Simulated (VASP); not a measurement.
# HfZr3Se8 (P-3m1) in VASP: further runs

The runs below take HfZr3Se8 through single point, relaxation of cell and atoms, with PBE.

All numbers are computed with VASP 6.6.1; they aren't measurements. Logs are shortened: lines on timing, memory, paths and dates and some standing lists are left out, and cuts for length are marked.

## Step 1: The cell of the first run

The structure is trigonal, space group P-3m1 (No. 164). The conventional cell has a = 7.584 Å, b = 7.584 Å, c = 6.921 Å, α = 90.00°, β = 90.00°, γ = 120.00°. Within 3.6 Å of Zr (site symmetry 2/m) lie 6 Se at 2.70 to 2.71 Å. Within 3.5 Å of Hf (site symmetry -3m) lie 6 Se at 2.69 Å. Se (site symmetry m) has 1 Hf at 2.69 Å and 2 Zr at 2.71 Å within 3.5 Å. Se (site symmetry 3m) has 3 Zr at 2.70 Å within 3.6 Å.

## Step 2: Single point, PBE

INCAR reads:

```
SYSTEM = HfZr3Se8
PREC = Accurate
ENCUT = 500
EDIFF = 1E-6
ISMEAR = 0
SIGMA = 0.02
LREAL = .FALSE.
LASPH = .TRUE.
NELM = 120
ALGO = Normal
ISIF = 2
LWAVE = .FALSE.
LCHARG = .FALSE.
GGA = PE
NBANDS = 59
GGA_COMPAT = .FALSE.
LUSENCCL = .FALSE.
```

KPOINTS reads:

```
Automatic mesh
0
G
  6 6 6
  0 0 0
```

POSCAR reads:

```
HfZr3Se8
1.0
    7.5836549628      0.0000000000      0.0000000000
   -3.7918274814      6.5676378514      0.0000000000
    0.0000000000      0.0000000000      6.9209958575
Zr Hf Se
3 1 8
Direct
    0.0000000000      0.5000000000      0.0000000000
    0.5000000000      0.0000000000      0.0000000000
    0.5000000000      0.5000000000      0.0000000000
    0.0000000000      0.0000000000      0.0000000000
    0.3311562125      0.1655781063      0.7715657747
    0.3333333333      0.6666666667      0.7709958886
    0.8344218937      0.1655781063      0.7715657747
    0.8344218937      0.6688437875      0.7715657747
    0.1655781063      0.3311562125      0.2284342253
    0.1655781063      0.8344218937      0.2284342253
    0.6666666667      0.3333333333      0.2290041114
    0.6688437875      0.8344218937      0.2284342253
```

Potentials or basis: VASP PAW PBE potentials, release 64 (Zr_sv, Hf_pv, Se).

On the command line:

```console
$ cat potpaw_PBE.64/Zr_sv/POTCAR potpaw_PBE.64/Hf_pv/POTCAR potpaw_PBE.64/Se/POTCAR > POTCAR
$ mpirun -np 1 vasp_std > vasp.out
```

OUTCAR:

```text
SYSTEM = HfZr3Se8
   PREC = Accurate
   ENCUT = 500
   EDIFF = 1E-6
   ISMEAR = 0
   LREAL = .FALSE.
   LASPH = .TRUE.
   NELM = 120
   ISIF = 2
   GGA = PE

 ion  position               nearest neighbor table
   1  0.000  0.500  0.000-   6 2.70  11 2.70  10 2.71   7 2.71   8 2.71   9 2.71   3 3.79   3 3.79
                             4 3.79   4 3.79   2 3.79   2 3.79
   2  0.500  0.000  0.000-   6 2.70  11 2.70  10 2.71   7 2.71   5 2.71  12 2.71   4 3.79   4 3.79
                             1 3.79   3 3.79   3 3.79   1 3.79
   3  0.500  0.500  0.000-   6 2.70  11 2.70   9 2.71   8 2.71   5 2.71  12 2.71   1 3.79   1 3.79
                             4 3.79   2 3.79   2 3.79   4 3.79
   4  0.000  0.000  0.000-   5 2.69  12 2.69   9 2.69   8 2.69  10 2.69   7 2.69   2 3.79   2 3.79
                             3 3.79   1 3.79   1 3.79   3 3.79
   5  0.331  0.166  0.772-   4 2.69   3 2.71   2 2.71
   6  0.333  0.667  0.771-   1 2.70   2 2.70   3 2.70
   7  0.834  0.166  0.772-   4 2.69   2 2.71   1 2.71
   8  0.834  0.669  0.772-   4 2.69   3 2.71   1 2.71
   9  0.166  0.331  0.228-   4 2.69   3 2.71   1 2.71
  10  0.166  0.834  0.228-   4 2.69   2 2.71   1 2.71
  11  0.667  0.333  0.229-   1 2.70   2 2.70   3 2.70
  12  0.669  0.834  0.228-   4 2.69   3 2.71   2 2.71

  LATTYP: Found a hexagonal cell.
 ALAT       =     7.5836549628
 C/A-ratio  =     0.9126200877

  Lattice vectors:

 A1 = (   7.5836549628,   0.0000000000,   0.0000000000)
 A2 = (  -3.7918274814,   6.5676378514,   0.0000000000)
 A3 = (   0.0000000000,   0.0000000000,   6.9209958575)

Analysis of symmetry for initial positions (statically):
=====================================================================
 Subroutine PRICEL returns:
 Original cell was already a primitive cell.

 Routine SETGRP: Setting up the symmetry group for a
 hexagonal supercell.

 Subroutine GETGRP returns: Found 12 space group operations
 (whereof 12 operations were pure point group operations)
 out of a pool of 24 trial point group operations.

The static configuration has the point symmetry D_3d.

Analysis of symmetry for dynamics (positions and initial velocities):
=====================================================================
 Subroutine PRICEL returns:
 Original cell was already a primitive cell.

 Routine SETGRP: Setting up the symmetry group for a
 hexagonal supercell.

 Subroutine GETGRP returns: Found 12 space group operations
 (whereof 12 operations were pure point group operations)
 out of a pool of 24 trial point group operations.

The dynamic configuration has the point symmetry D_3d.

 Subroutine INISYM returns: Found 12 space group operations
 (whereof 12 operations are pure point group operations),
 and found     1 'primitive' translations

----------------------------------------------------------------------------------------

                                     Primitive cell

  volume of cell :     344.7120

  direct lattice vectors                    reciprocal lattice vectors
     7.583654963  0.000000000  0.000000000     0.131862539  0.076130873 -0.000000000
    -3.791827481  6.567637851  0.000000000     0.000000000  0.152261745  0.000000000
     0.000000000  0.000000000  6.920995858     0.000000000 -0.000000000  0.144487877

  length of vectors
     7.583654963  7.583654963  6.920995858     0.152261745  0.152261745  0.144487877

  position of ions in fractional coordinates (direct lattice)
     1.000000000  0.500000000  0.000000000
     0.500000000  0.000000000  0.000000000
     0.500000000  0.500000000  0.000000000
     0.000000000  0.000000000  0.000000000
     0.331156212  0.165578106  0.771565775
     0.333333333  0.666666667  0.770995889
     0.834421894  0.165578106  0.771565775
     0.834421894  0.668843788  0.771565775
     0.165578106  0.331156212  0.228434225
     0.165578106  0.834421894  0.228434225
     0.666666667  0.333333333  0.229004111
     0.668843788  0.834421894  0.228434225

  ion indices of the primitive-cell ions
   primitive index   ion index
                 1           1
                 2           2
                 3           3
                 4           4
                 5           5
                 6           6
                 7           7
                 8           8
                 9           9
                10          10
                11          11
                12          12

----------------------------------------------------------------------------------------

 KPOINTS: Automatic mesh

Automatic generation of k-mesh.
 Grid dimensions read from file:
 generate k-points for:    6    6    6

 Generating k-lattice:

  Cartesian coordinates                     Fractional coordinates (reciprocal lattice)
     0.021977090  0.012688479 -0.000000000     0.166666667  0.000000000  0.000000000
     0.000000000  0.025376958  0.000000000     0.000000000  0.166666667  0.000000000
     0.000000000 -0.000000000  0.024081313     0.000000000  0.000000000  0.166666667

  Length of vectors
     0.025376958  0.025376958  0.024081313

  Shift w.r.t. Gamma in fractional coordinates (k-lattice)
     0.000000000  0.000000000  0.000000000

 Subroutine IBZKPT returns following result:
 ===========================================

 Found     34 irreducible k-points:

 Following reciprocal coordinates:
            Coordinates               Weight
  0.000000  0.000000  0.000000      1.000000
  0.166667  0.000000  0.000000      6.000000
  0.333333  0.000000  0.000000      6.000000
  0.500000  0.000000  0.000000      3.000000
  0.166667  0.166667  0.000000      6.000000
  0.333333  0.166667  0.000000     12.000000
[... 16 lines left out ...]
  0.500000  0.000000  0.333333      6.000000
  0.166667  0.166667  0.333333     12.000000
 [... further k-points ...]
   k-points           NKPTS =     34   k-points in BZ     NKDIM =     34   number of bands    NBANDS=     59
   number of dos      NEDOS =    301   number of ions     NIONS =     12
   total plane-waves  NPLWV = 156800
   dimension x,y,z NGX =    56 NGY =   56 NGZ =   50
   dimension x,y,z NGXF=   112 NGYF=  112 NGZF=  100
   ions per type =               3   1   8
   NGX,Y,Z   is equivalent  to a cutoff of  12.28, 12.28, 12.01 a.u.
   NGXF,Y,Z  is equivalent  to a cutoff of  24.55, 24.55, 24.02 a.u.
 SYSTEM =  HfZr3Se8
   PREC   = accura    normal or accurate (medium, high low for compatibility)
   ISTART =      0    job   : 0-new  1-cont  2-samecut
   ICHARG =      2    charge: 1-file 2-atom 10-const
   ISPIN  =      1    spin polarized calculation?
   LNONCOLLINEAR =      F non collinear calculations
   LSORBIT =      F    spin-orbit coupling
   LASPH  =      T    aspherical Exc in radial PAW
   ENCUT  =  500.0 eV  36.75 Ry    6.06 a.u.  13.83 13.83 12.62*2*pi/ulx,y,z
   NELM   =    120;   NELMIN=  2; NELMDL= -5     # of ELM steps
   EDIFF  = 0.1E-05   stopping-criterion for ELM
   LREAL  =      F    real-space projection
   EDIFFG = 0.1E-04   stopping-criterion for IOM
   NSW    =      0    number of steps for IOM
   IBRION =     -1    ionic relax: 0-MD 1-quasi-New 2-CG
   NFREE  =      0    steps in history (QN), initial steepest desc. (CG)
   ISIF   =      2    stress and relaxation
   ISYM   =      2    0-nonsym 1-usesym 2-fastsym
   POTIM  = 0.5000    time-step for ionic-motion
   TEBEG  =    0.0;   TEEND  =   0.0 temperature during run
   PSTRESS=    0.0 pullay stress
   NELECT =      94.0000    total number of electrons
   NUPDOWN=      -1.0000    fix difference up-down
   EMIN   =  10.00;   EMAX   =-10.00  energy-range for DOS
   EFERMI =   0.00;   METHOD = LEGACY
   ISMEAR =     0;   SIGMA  =   0.02  broadening in eV -4-tet -1-fermi 0-gaus
   EFERMI_NEDOS =   21; number of points for ismear=-14 and -15
   IALGO  =     38    algorithm
   IMIX   =      4    mixing-type and parameters
     AMIX     =   0.40;   BMIX     =  1.00
     AMIX_MAG =   1.60;   BMIX_MAG =  1.00
  volume/ion in A,a.u.               =      28.73       193.85
  Fermi-wavevector in a.u.,A,eV,Ry     =   1.061611  2.006154 15.334004  1.127018
  Thomas-Fermi vector in A             =   2.197033
   LORBIT       =      0    0 simple, 1 ext, 2 COOP (PROOUT), +10 PAW based schemes
   GGA     = PE    functional components
   LHFCALC =     F    Hartree Fock is set to
   AEXX    =    0.0000 exact exchange contribution
   IVDW    =     0    specifies the selected vdW correction
   LEPSILON=     F    determine dielectric tensor
   LRPA    =     F    only Hartree local field effects (RPA)
 non-spin polarized calculation
 Gauss-broadening in eV      SIGMA  =   0.02
  energy-cutoff  :      500.00
  volume of cell :      344.71
 maximum number of plane-waves:      8786
 NGX is ok and might be reduce to    56

 number of electron      94.0000005 magnetization

 Free energy of the ion-electron system (eV)
  ---------------------------------------------------
  ext. energy  EPLUGINS =         0.00000000
  ---------------------------------------------------
  free energy    TOTEN  =       -79.79018863 eV

  energy without entropy =      -79.79018863  energy(sigma->0) =      -79.79018863

 E-fermi :   3.1111     XC(G=0):  -8.8025

 val. band max:        2.8948013908   @ k =   0.0000   0.0000   0.0000
 cond. band min:       3.3054371427   @ k =   0.0000   0.0000   0.5000
 fundamental gap:      0.4106357520
 Fermi energy:         3.1110900788

 k-point     1 :       0.0000    0.0000    0.0000
  band No.  band energies     occupation
      1     -46.5963      2.00000
      2     -46.5873      2.00000
      3     -46.5873      2.00000
      4     -28.3509      2.00000
      5     -28.3509      2.00000
      6     -28.3410      2.00000
[... 1477 lines left out ...]
     58       5.8878      0.00000
     59       5.9442      0.00000

 [... further k-points ...]

------------------------ aborting loop because EDIFF is reached ----------------------------------------

  FORCE on cell =-STRESS in cart. coord.  units (eV):
  Direction    XX          YY          ZZ          XY          YZ          ZX
  --------------------------------------------------------------------------------------
  -------------------------------------------------------------------------------------
  Total       -0.0468947     -0.0468947     -0.0570933      0.0000000     -0.0000000      0.0000000
  in kB       -0.2179605     -0.2179605     -0.2653625      0.0000000     -0.0000000      0.0000000
  external PRESSURE =      -0.2337611 kB  Pullay stress =       0.0000000 kB

 VOLUME and BASIS-vectors are now :
 -----------------------------------------------------------------------------
  energy-cutoff  :      500.00
  volume of cell :      344.71
      direct lattice vectors                 reciprocal lattice vectors
     7.583654963  0.000000000  0.000000000     0.131862539  0.076130873 -0.000000000
    -3.791827481  6.567637851  0.000000000     0.000000000  0.152261745  0.000000000
     0.000000000  0.000000000  6.920995858     0.000000000 -0.000000000  0.144487877

 POSITION                                       TOTAL-FORCE (eV/Angst)
 -----------------------------------------------------------------------------------
     -1.89591      3.28382      0.00000         0.000000     -0.000000      0.000000
      3.79183      0.00000      0.00000        -0.000000     -0.000000      0.000000
      1.89591      3.28382      0.00000         0.000000     -0.000000      0.000000
      0.00000      0.00000      0.00000        -0.000000     -0.000000      0.000000
      1.88353      1.08746      5.34000        -0.023939     -0.013821      0.009134
     -0.00000      4.37843      5.33606         0.000000     -0.000000     -0.012567
      5.70012      1.08746      5.34000         0.023939     -0.013821      0.009134
      3.79183      4.39272      5.34000        -0.000000      0.027643      0.009134
      0.00000      2.17491      1.58099         0.000000     -0.027643     -0.009134
     -1.90830      5.48018      1.58099        -0.023939      0.013821     -0.009134
      3.79183      2.18921      1.58494        -0.000000     -0.000000      0.012567
      1.90830      5.48018      1.58099         0.023939      0.013821     -0.009134
 -----------------------------------------------------------------------------------
    total drift:                               -0.000000      0.000000      0.000000

  FREE ENERGIE OF THE ION-ELECTRON SYSTEM (eV)
  ---------------------------------------------------
  free  energy   TOTEN  =       -79.7901886272 eV

  energy  without entropy=      -79.7901886272  energy(sigma->0) =      -79.79018863
```

Run time: 6.4 min. Hardware: 1 × NVIDIA H100 80GB with 1 thread of Intel Xeon Platinum 8481C at 2.70GHz (Sapphire Rapids), shared host; peak memory 1.7 GiB.

What came out:

```
Free energy            : -79.7902 eV
Pressure               : 0.0 GPa
Largest force          : 0.029 eV/Å
Band gap on the k mesh : 0.41 eV (least direct gap 0.45 eV)
```

Forces on the atoms (eV/Å):
```
Zr   0.000  0.000  0.000
Zr   0.000  0.000  0.000
Zr   0.000  0.000  0.000
Hf   0.000  0.000  0.000
Se  -0.024 -0.014  0.009
Se   0.000  0.000 -0.013
Se   0.024 -0.014  0.009
Se   0.000  0.028  0.009
Se   0.000 -0.028 -0.009
Se  -0.024  0.014 -0.009
Se   0.000  0.000  0.013
Se   0.024  0.014 -0.009
```

Caveat: semilocal functionals underestimate gaps, and a narrow one can read as zero; spin-orbit coupling is left out, which moves the levels of the heavy elements; this functional lacks dispersion, which binds layers or chains, so the pressure and a relaxed spacing across them are unreliable. A k mesh can miss the band edges.

(Part 1 of 2 ends here.)
